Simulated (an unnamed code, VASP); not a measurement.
# La3Tl in VASP and in the unnamed code

```xyz
4
Lattice="5.1106 0.0000 0.0000 0.0000 5.1106 0.0000 0.0000 0.0000 5.0600" Properties=species:S:1:pos:R:3 pbc="T T T"
La    0.0000    2.5553    2.5300
La    2.5553    0.0000    2.5300
La    2.5553    2.5553    0.0000
Tl    0.0000    0.0000    0.0000
```

Change from the starting cell: equal xx and yy strain of +1 %, PAW files.

Alike in both runs: task electric field gradients; functional LDA; k mesh 8 × 8 × 8; occupations fermi-dirac, width 0.08 eV; no spin polarisation.

|  | VASP | unnamed code |
| --- | --- | --- |
| version | VASP 6.6.1 | unnamed code |
| potentials or method | VASP PAW LDA potentials, release 64 (La, Tl_d) | PAW with the unnamed code's default frozen-core files, scalar-relativistic |
| plane-wave cutoff (eV) | 520 | 420 |
| valence electrons in the cell | 46 | 46 |

```tsv
	VASP	unnamed code	unnamed code less VASP
pressure (GPa)	-4.3	-4.2	+0.02
traceless stress, the component that is largest in VASP (GPa)	0.17	0.17	0.000
size of Vzz on the site where it differs most (V/Å²)	114.6	106.1	-8.48
```

LDA's correlation is that of Perdew and Zunger in VASP and of Perdew and Wang (1992) in the unnamed code.

Spin-orbit coupling is off throughout.

Cost of the runs:

|  | VASP | unnamed code |
| --- | --- | --- |
| wall time | not given | 29 s |
| run on | 1 core | 1 thread |
| processor | Intel Xeon Platinum 8488C (Sapphire Rapids) | Arm Neoverse V2 |
| launch command | `mpirun -np 1 vasp_std > vasp.out` | `dft run input.yaml --threads 1 --pin off --max-ram 4096MiB --backend cpu --events-out ev --progress --plain --runs-dir out` |

Each time is that of a single run on a shared host, so it is rough. A time includes anything else that the run computed. The unnamed code was a development build.
